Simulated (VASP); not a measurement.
# Te2Pt in VASP: further runs, part 3 of 3

VASP 6.6.1.

## 5. Single point, PBE+D3(BJ)

This run uses another cell than the first one.

INCAR

```
ALGO = Normal
DIPOL = 0.5 0.5 0.500
EDIFF = 1E-6
ENCUT = 400
GGA = PE
GGA_COMPAT = F
IDIPOL = 3
ISIF = 2
ISMEAR = 0
IVDW = 12
LASPH = T
LCHARG = F
LDIPOL = T
LREAL = F
LWAVE = F
NBANDS = 18
NELM = 120
NELMDL = -8
PREC = Accurate
SIGMA = 0.02
```

KPOINTS

```
k-points
0
Gamma
  9 9 1
```

POSCAR

```
Te2Pt
1.0
    4.0270000000      0.0000000000      0.0000000000
   -2.0135000000      3.4874843010      0.0000000000
    0.0000000000      0.0000000000     31.4383923286
Te Pt
2 1
Direct
    0.6666666667      0.3333333333      0.4544187888
    0.3333333333      0.6666666667      0.5455812112
    0.0000000000      0.0000000000      0.5000000000
```

Potentials or basis: VASP PAW PBE potentials, release 64 (Te, Pt).

The run is started by

```
> cat potpaw_PBE.64/Te/POTCAR potpaw_PBE.64/Pt/POTCAR > POTCAR
> mpirun -np 1 vasp_std > vasp.out
```

OUTCAR:

```text
EDIFF = 1E-6
   ENCUT = 400
   GGA = PE
   ISIF = 2
   ISMEAR = 0
   IVDW = 12
   LASPH = T
   LREAL = F
   NELM = 120
   NELMDL = -8
   PREC = Accurate
 IVDW          = 12

 ion  position               nearest neighbor table
   1  0.667  0.333  0.454-   3 2.73   3 2.73   3 2.73
   2  0.333  0.667  0.546-   3 2.73   3 2.73   3 2.73
   3  0.000  0.000  0.500-   1 2.73   2 2.73   2 2.73   1 2.73   1 2.73   2 2.73

  LATTYP: Found a hexagonal cell.
 ALAT       =     4.0270000000
 C/A-ratio  =     7.8069014970

  Lattice vectors:

 A1 = (   4.0270000000,   0.0000000000,   0.0000000000)
 A2 = (  -2.0135000000,   3.4874843010,   0.0000000000)
 A3 = (   0.0000000000,   0.0000000000,  31.4383923286)

Analysis of symmetry for initial positions (statically):
=====================================================================
 Subroutine PRICEL returns:
 Original cell was already a primitive cell.

 Routine SETGRP: Setting up the symmetry group for a
 hexagonal supercell.

 Subroutine GETGRP returns: Found 12 space group operations
 (whereof 12 operations were pure point group operations)
 out of a pool of 24 trial point group operations.

The static configuration has the point symmetry D_3d.

Analysis of symmetry for dynamics (positions and initial velocities):
=====================================================================
 Subroutine PRICEL returns:
 Original cell was already a primitive cell.

 Routine SETGRP: Setting up the symmetry group for a
 hexagonal supercell.

 Subroutine GETGRP returns: Found 12 space group operations
 (whereof 12 operations were pure point group operations)
 out of a pool of 24 trial point group operations.

The dynamic configuration has the point symmetry D_3d.

 Subroutine INISYM returns: Found 12 space group operations
 (whereof 12 operations are pure point group operations),
 and found     1 'primitive' translations

----------------------------------------------------------------------------------------

                                     Primitive cell

  volume of cell :     441.5239

  direct lattice vectors                    reciprocal lattice vectors
     4.027000000  0.000000000  0.000000000     0.248323814  0.143369821  0.000000000
    -2.013500000  3.487484301  0.000000000     0.000000000  0.286739642  0.000000000
     0.000000000  0.000000000 31.438392329     0.000000000  0.000000000  0.031808242

  length of vectors
     4.027000000  4.027000000 31.438392329     0.286739642  0.286739642  0.031808242

  position of ions in fractional coordinates (direct lattice)
     0.666666667  0.333333333  0.454418789
     0.333333333  0.666666667  0.545581211
     0.000000000  0.000000000  0.500000000

  ion indices of the primitive-cell ions
   primitive index   ion index
                 1           1
                 2           2
                 3           3

----------------------------------------------------------------------------------------

 KPOINTS: k-points

Automatic generation of k-mesh.
 Grid dimensions read from file:
[... 26 lines left out ...]
  0.444444 -0.000000  0.000000      6.000000
  0.111111  0.111111  0.000000      6.000000
  0.222222  0.111111  0.000000     12.000000
  0.333333  0.111111  0.000000     12.000000
  0.444444  0.111111  0.000000      6.000000
  0.222222  0.222222  0.000000      6.000000
  0.333333  0.222222  0.000000     12.000000
  0.333333  0.333333  0.000000      2.000000
   k-points           NKPTS =     12   k-points in BZ     NKDIM =     12   number of bands    NBANDS=     18
   number of dos      NEDOS =    301   number of ions     NIONS =      3
   total plane-waves  NPLWV = 164640
   dimension x,y,z NGX =    28 NGY =   28 NGZ =  210
   dimension x,y,z NGXF=    56 NGYF=   56 NGZF=  420
   ions per type =               2   1
   NGX,Y,Z   is equivalent  to a cutoff of  11.56, 11.56, 11.10 a.u.
   NGXF,Y,Z  is equivalent  to a cutoff of  23.12, 23.12, 22.21 a.u.
 SYSTEM =  unknown system
   PREC   = accura    normal or accurate (medium, high low for compatibility)
   ISTART =      0    job   : 0-new  1-cont  2-samecut
   ICHARG =      2    charge: 1-file 2-atom 10-const
   ISPIN  =      1    spin polarized calculation?
   LNONCOLLINEAR =      F non collinear calculations
   LSORBIT =      F    spin-orbit coupling
   LASPH  =      T    aspherical Exc in radial PAW
   ENCUT  =  400.0 eV  29.40 Ry    5.42 a.u.   6.57  6.57 51.27*2*pi/ulx,y,z
   NELM   =    120;   NELMIN=  2; NELMDL= -8     # of ELM steps
   EDIFF  = 0.1E-05   stopping-criterion for ELM
   LREAL  =      F    real-space projection
   EDIFFG = 0.1E-04   stopping-criterion for IOM
   NSW    =      0    number of steps for IOM
   IBRION =     -1    ionic relax: 0-MD 1-quasi-New 2-CG
   NFREE  =      0    steps in history (QN), initial steepest desc. (CG)
   ISIF   =      2    stress and relaxation
   ISYM   =      2    0-nonsym 1-usesym 2-fastsym
   POTIM  = 0.5000    time-step for ionic-motion
   TEBEG  =    0.0;   TEEND  =   0.0 temperature during run
   PSTRESS=    0.0 pullay stress
   NELECT =      22.0000    total number of electrons
   NUPDOWN=      -1.0000    fix difference up-down
   EMIN   =  10.00;   EMAX   =-10.00  energy-range for DOS
   EFERMI =   0.00;   METHOD = LEGACY
   ISMEAR =     0;   SIGMA  =   0.02  broadening in eV -4-tet -1-fermi 0-gaus
   EFERMI_NEDOS =   21; number of points for ismear=-14 and -15
   IALGO  =     38    algorithm
   IMIX   =      4    mixing-type and parameters
     AMIX     =   0.40;   BMIX     =  1.00
     AMIX_MAG =   1.60;   BMIX_MAG =  1.00
  volume/ion in A,a.u.               =     147.17       993.18
  Fermi-wavevector in a.u.,A,eV,Ry     =   0.602418  1.138404  4.937649  0.362907
  Thomas-Fermi vector in A             =   1.655018
   LORBIT       =      0    0 simple, 1 ext, 2 COOP (PROOUT), +10 PAW based schemes
   GGA     = PE    functional components
   LHFCALC =     F    Hartree Fock is set to
   AEXX    =    0.0000 exact exchange contribution
   IVDW    =    12    specifies the selected vdW correction
   LEPSILON=     F    determine dielectric tensor
   LRPA    =     F    only Hartree local field effects (RPA)
 non-spin polarized calculation
 Gauss-broadening in eV      SIGMA  =   0.02
  energy-cutoff  :      400.00
  volume of cell :      441.52
 maximum number of plane-waves:      8095
 NGX is ok and might be reduce to    28

 number of electron      22.0000006 magnetization

 dipolmoment           0.000000      0.000000     -0.000000 electrons x Angstroem

 Free energy of the ion-electron system (eV)
  ---------------------------------------------------
  ext. energy  EPLUGINS =         0.00000000
  ---------------------------------------------------
  free energy    TOTEN  =       -13.46465666 eV

  energy without entropy =      -13.46465666  energy(sigma->0) =      -13.46465666

 E-fermi :  -2.4496     XC(G=0):  -2.2558

 val. band max:       -2.5697346536   @ k =   0.0000   0.0000   0.0000
 cond. band min:      -1.9013802142   @ k =   0.2222  -0.0000   0.0000
 fundamental gap:      0.6683544395
 Fermi energy:        -2.4496188477

 k-point     1 :       0.0000    0.0000    0.0000
  band No.  band energies     occupation
      1     -15.1974      2.00000
      2     -13.4375      2.00000
      3      -7.5480      2.00000
      4      -7.4104      2.00000
      5      -7.4104      2.00000
      6      -5.7715      2.00000
[... 229 lines left out ...]
      5      -7.3452      2.00000
      6      -6.1510      2.00000
[... 10 lines left out ...]
     17       4.5380      0.00000
     18       4.8423      0.00000

------------------------ aborting loop because EDIFF is reached ----------------------------------------

 vacuum level on the upper side and lower side of the slab       (xc-potential included)        -0.008        -0.008

 Edisp (eV)   -1.00408

 E8    (eV) :    -0.4905

  FORCE on cell =-STRESS in cart. coord.  units (eV):
  Direction    XX          YY          ZZ          XY          YZ          ZX
  --------------------------------------------------------------------------------------
  -------------------------------------------------------------------------------------
  Total      -2.13609    -2.13609    -1.59844     0.00000     0.00000     0.00000
  in kB      -7.75131    -7.75131    -5.80034     0.00000     0.00000     0.00000
  external pressure =       -7.10 kB  Pullay stress =        0.00 kB

 VOLUME and BASIS-vectors are now :
 -----------------------------------------------------------------------------
  energy-cutoff  :      400.00
  volume of cell :      441.52
      direct lattice vectors                 reciprocal lattice vectors
     4.027000000  0.000000000  0.000000000     0.248323814  0.143369821  0.000000000
    -2.013500000  3.487484301  0.000000000     0.000000000  0.286739642  0.000000000
     0.000000000  0.000000000 31.438392329     0.000000000  0.000000000  0.031808242

 POSITION                                       TOTAL-FORCE (eV/Angst)
 -----------------------------------------------------------------------------------
      2.01350      1.16249     14.28620         0.000000      0.000000      0.550750
     -0.00000      2.32499     17.15220        -0.000000      0.000000     -0.550750
      0.00000      0.00000     15.71920         0.000000      0.000000      0.000000
 -----------------------------------------------------------------------------------
    total drift:                               -0.000000     -0.000000      0.000000

  FREE ENERGIE OF THE ION-ELECTRON SYSTEM (eV)
  ---------------------------------------------------
  free  energy   TOTEN  =       -14.4687330341 eV

  energy  without entropy=      -14.4687330341  energy(sigma->0) =      -14.46873303

 vacuum level on the upper side and lower side of the slab         2.138         2.138
```

It took 48 s on 1 thread of Intel Xeon 8481C, shared host; peak memory 0.45 GiB.

Results:

| Item | Value |
| --- | --- |
| Free energy | -14.4687 eV |
| Largest force | 0.551 eV/Å |
| Band gap on the k mesh | 0.67 eV (least direct gap 1.11 eV) |
| Dispersion energy per atom | -0.335 eV |

Forces on the atoms (eV/Å):
```
Te   0.000  0.000  0.551
Te   0.000  0.000 -0.551
Pt   0.000  0.000  0.000
```

Levels at points of the mesh, in eV from the valence-band top:
```tsv
k point	band 7	band 8	band 9	band 10	band 11	band 12	band 13	band 14	band 15	band 16
(0.00, 0.00, 0.00)	-3.20	-1.96	-0.75	0.00	0.00	2.21	2.21	3.70	4.12	4.52
```

Caveat: spin-orbit coupling is left out, which moves the levels of the heavy elements.

## 6. Single point, PBE+D3(BJ)

This run uses another cell than the first one.

INCAR

```
PREC = Accurate
ENCUT = 400
EDIFF = 1E-6
ISMEAR = 0
SIGMA = 0.02
LREAL = F
LASPH = T
NELM = 120
ALGO = Normal
ISIF = 2
LWAVE = F
LCHARG = F
LDIPOL = T
IDIPOL = 3
DIPOL = 0.5 0.5 0.500
GGA = PE
IVDW = 12
NBANDS = 18
GGA_COMPAT = F
NELMDL = -8
```

KPOINTS

```
Automatic mesh
0
Gamma
  9 9 1
```

POSCAR

```
Te2Pt
1.0
    4.0270000000      0.0000000000      0.0000000000
   -2.0135000000      3.4874843010      0.0000000000
    0.0000000000      0.0000000000     31.4383923286
Te Pt
2 1
Direct
    0.6666666667      0.3333333333      0.4575359966
    0.3333333333      0.6666666667      0.5424640034
    0.0000000000      0.0000000000      0.5000000000
```

Potentials or basis: VASP PAW PBE potentials, release 64 (Te, Pt).

The run is started by

```
> cat potpaw_PBE.64/Te/POTCAR potpaw_PBE.64/Pt/POTCAR > POTCAR
> mpirun -np 1 vasp_std > vasp.out
```

OUTCAR:

```text
PREC = Accurate
   ENCUT = 400
   EDIFF = 1E-6
   ISMEAR = 0
   LREAL = F
   LASPH = T
   NELM = 120
   ISIF = 2
   GGA = PE
   IVDW = 12
   NELMDL = -8
 IVDW          = 12

 ion  position               nearest neighbor table
   1  0.667  0.333  0.458-   3 2.68   3 2.68   3 2.68   2 3.54   2 3.54   2 3.54
   2  0.333  0.667  0.542-   3 2.68   3 2.68   3 2.68   1 3.54   1 3.54   1 3.54
   3  0.000  0.000  0.500-   1 2.68   2 2.68   2 2.68   1 2.68   1 2.68   2 2.68

  LATTYP: Found a hexagonal cell.
 ALAT       =     4.0270000000
 C/A-ratio  =     7.8069014970

  Lattice vectors:

 A1 = (   4.0270000000,   0.0000000000,   0.0000000000)
 A2 = (  -2.0135000000,   3.4874843010,   0.0000000000)
 A3 = (   0.0000000000,   0.0000000000,  31.4383923286)

Analysis of symmetry for initial positions (statically):
=====================================================================
 Subroutine PRICEL returns:
 Original cell was already a primitive cell.

 Routine SETGRP: Setting up the symmetry group for a
 hexagonal supercell.

 Subroutine GETGRP returns: Found 12 space group operations
 (whereof 12 operations were pure point group operations)
 out of a pool of 24 trial point group operations.

The static configuration has the point symmetry D_3d.

Analysis of symmetry for dynamics (positions and initial velocities):
=====================================================================
 Subroutine PRICEL returns:
 Original cell was already a primitive cell.

 Routine SETGRP: Setting up the symmetry group for a
 hexagonal supercell.

 Subroutine GETGRP returns: Found 12 space group operations
 (whereof 12 operations were pure point group operations)
 out of a pool of 24 trial point group operations.

The dynamic configuration has the point symmetry D_3d.

 Subroutine INISYM returns: Found 12 space group operations
 (whereof 12 operations are pure point group operations),
 and found     1 'primitive' translations

[... 108 lines left out ...]
   GGA     = PE    functional components
   LHFCALC =     F    Hartree Fock is set to
   AEXX    =    0.0000 exact exchange contribution
   IVDW    =    12    specifies the selected vdW correction
   LEPSILON=     F    determine dielectric tensor
   LRPA    =     F    only Hartree local field effects (RPA)
 non-spin polarized calculation
 Gauss-broadening in eV      SIGMA  =   0.02
  energy-cutoff  :      400.00
  volume of cell :      441.52
 maximum number of plane-waves:      8095
 NGX is ok and might be reduce to    28

 number of electron      22.0000007 magnetization

 dipolmoment           0.000000      0.000000     -0.000000 electrons x Angstroem

 Free energy of the ion-electron system (eV)
  ---------------------------------------------------
  ext. energy  EPLUGINS =         0.00000000
  ---------------------------------------------------
  free energy    TOTEN  =       -13.45800750 eV

  energy without entropy =      -13.45800750  energy(sigma->0) =      -13.45800750

 E-fermi :  -2.6072     XC(G=0):  -2.2201

 val. band max:       -2.7078616332   @ k =   0.0000   0.0000   0.0000
 cond. band min:      -1.8705499752   @ k =   0.2222  -0.0000   0.0000
 fundamental gap:      0.8373116580
 Fermi energy:        -2.6072000101

 k-point     1 :       0.0000    0.0000    0.0000
  band No.  band energies     occupation
      1     -15.6473      2.00000
      2     -13.4170      2.00000
      3      -7.9169      2.00000
      4      -7.9169      2.00000
      5      -7.7063      2.00000
      6      -6.0412      2.00000
[... 229 lines left out ...]
      5      -7.7041      2.00000
      6      -6.3632      2.00000
[... 10 lines left out ...]
     17       4.6161      0.00000
     18       4.6165      0.00000

------------------------ aborting loop because EDIFF is reached ----------------------------------------

 vacuum level on the upper side and lower side of the slab       (xc-potential included)        -0.045        -0.045

 Edisp (eV)   -1.02015

 E8    (eV) :    -0.4985

  FORCE on cell =-STRESS in cart. coord.  units (eV):
  Direction    XX          YY          ZZ          XY          YZ          ZX
  --------------------------------------------------------------------------------------
  -------------------------------------------------------------------------------------
  Total      -0.01668    -0.01668     1.28616     0.00000     0.00000     0.00000
  in kB      -0.06051    -0.06051     4.66714     0.00000     0.00000     0.00000
  external pressure =        1.52 kB  Pullay stress =        0.00 kB

 VOLUME and BASIS-vectors are now :
 -----------------------------------------------------------------------------
  energy-cutoff  :      400.00
  volume of cell :      441.52
      direct lattice vectors                 reciprocal lattice vectors
     4.027000000  0.000000000  0.000000000     0.248323814  0.143369821  0.000000000
    -2.013500000  3.487484301  0.000000000     0.000000000  0.286739642  0.000000000
     0.000000000  0.000000000 31.438392329     0.000000000  0.000000000  0.031808242

 POSITION                                       TOTAL-FORCE (eV/Angst)
 -----------------------------------------------------------------------------------
      2.01350      1.16249     14.38420        -0.000000      0.000000     -0.489512
     -0.00000      2.32499     17.05420         0.000000     -0.000000      0.489512
      0.00000      0.00000     15.71920        -0.000000      0.000000      0.000000
 -----------------------------------------------------------------------------------
    total drift:                               -0.000000      0.000000      0.000000

  FREE ENERGIE OF THE ION-ELECTRON SYSTEM (eV)
  ---------------------------------------------------
  free  energy   TOTEN  =       -14.4781620571 eV

  energy  without entropy=      -14.4781620571  energy(sigma->0) =      -14.47816206

 vacuum level on the upper side and lower side of the slab         2.157         2.157
```

Wall time 1.8 min (1 thread of Intel Xeon 8481C, shared host); peak memory 0.45 GiB.

What came out:

```
Free energy                : -14.4782 eV
Largest force              : 0.490 eV/Å
Band gap on the k mesh     : 0.84 eV (least direct gap 0.92 eV)
Dispersion energy per atom : -0.340 eV
```

Forces on the atoms (eV/Å):
```
Te   0.000  0.000 -0.490
Te   0.000  0.000  0.490
Pt   0.000  0.000  0.000
```

Caveat: spin-orbit coupling is left out, which moves the levels of the heavy elements.

## 7. Overview

| cell | gap on the mesh (eV) | largest force (eV/Å) |
| --- | --- | --- |
| a = 3.974, b = 3.974, c = 31.438 Å, angles 90.0, 90.0, 120.0°, 3 atoms, atomic positions A | 0.78 | 0.54 |
| a = 3.974, b = 3.974, c = 31.438 Å, angles 90.0, 90.0, 120.0°, 3 atoms, atomic positions B | 0.60 | 0.29 |
| a = 3.974, b = 3.974, c = 31.438 Å, angles 90.0, 90.0, 120.0°, 3 atoms, atomic positions C | 0.82 | 0.84 |
| a = 4.027, b = 4.027, c = 31.438 Å, angles 90.0, 90.0, 120.0°, 3 atoms, atomic positions B | 0.67 | 0.55 |
| a = 4.027, b = 4.027, c = 31.438 Å, angles 90.0, 90.0, 120.0°, 3 atoms, atomic positions C | 0.84 | 0.49 |

Alike in all rows: task single point; level PBE+D3(BJ); potentials or basis VASP PAW PBE potentials, release 64 (Te, Pt); no spin polarisation; k mesh 9 × 9 × 1; cutoff (eV) 400; smearing gaussian 0.02 eV.

Caveats: spin-orbit coupling is left out, which moves the levels of the heavy elements.

Total energies depend on the potentials used, so only differences within one code and one set of settings carry meaning.
